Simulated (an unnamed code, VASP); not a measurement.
Two plane-wave programs on Bi2Se3

```xyz
5
Lattice="2.1544 1.2438 10.3090 -2.1544 1.2438 10.3090 0.0000 -2.4876 10.3090" Properties=species:S:1:pos:R:3 pbc="T T T"
Bi    0.0000    0.0000   12.3955
Bi    0.0000    0.0000   18.5314
Se    0.0000    0.0000    0.0000
Se    0.0000    0.0000    6.5472
Se    0.0000    0.0000   24.3797
```

Change from the starting cell: strain +0.040 along x and y, +0.080 along z, atoms carried along.

Alike in both runs: task single point; functional PBEsol; k mesh 12 × 12 × 12; occupations gaussian, width 0.03 eV; no spin polarisation.

```csv
,VASP,unnamed code
version,VASP 6.6.1,unnamed code
potentials or method,"VASP PAW PBE potentials, release 64 (Bi_d, Se)","scalar-relativistic, plane waves, PAW"
plane-wave cutoff (eV),520,420
valence electrons in the cell,48,78
```

The unnamed code gave:

| Quantity | Value |
| --- | --- |
| gap on the k mesh at the Fermi level (eV) | 0.35 |
| least direct gap on the mesh (eV) | 0.35 |
| pressure (GPa) | -7.1 |
| traceless stress, the component that is largest in VASP (GPa) | -0.87 |
| rms of the force components (eV/Å) | 0.392 |

Which values does VASP return?

gap on the k mesh at the Fermi level (eV): 0.35; least direct gap on the mesh (eV): 0.35; pressure (GPa): -7.1; traceless stress, the component that is largest in VASP (GPa): -0.87; rms of the force components (eV/Å): 0.388.

VASP's potentials were made for PBE, not for PBEsol. Atom by atom the forces differ by 0.004 eV/Å (rms over components). VASP's potentials hold 48 valence electrons a cell and the unnamed code's 78, so a difference there can come from the potentials and not from the codes.

Spin-orbit coupling is off throughout.

Cost of the runs:

- unnamed code: 25 s of wall time on 1 thread of an AMD EPYC 9R45 (Zen 5), started by `dft run input.yaml --threads 1 --pin off --max-ram 2560MiB --backend cpu --events-out ev --progress --plain --runs-dir out`.

Each time is that of a single run on a shared host, so it is rough. A run may also have computed things that aren't shown. The unnamed code was a development build. These times show the scale of the cost.
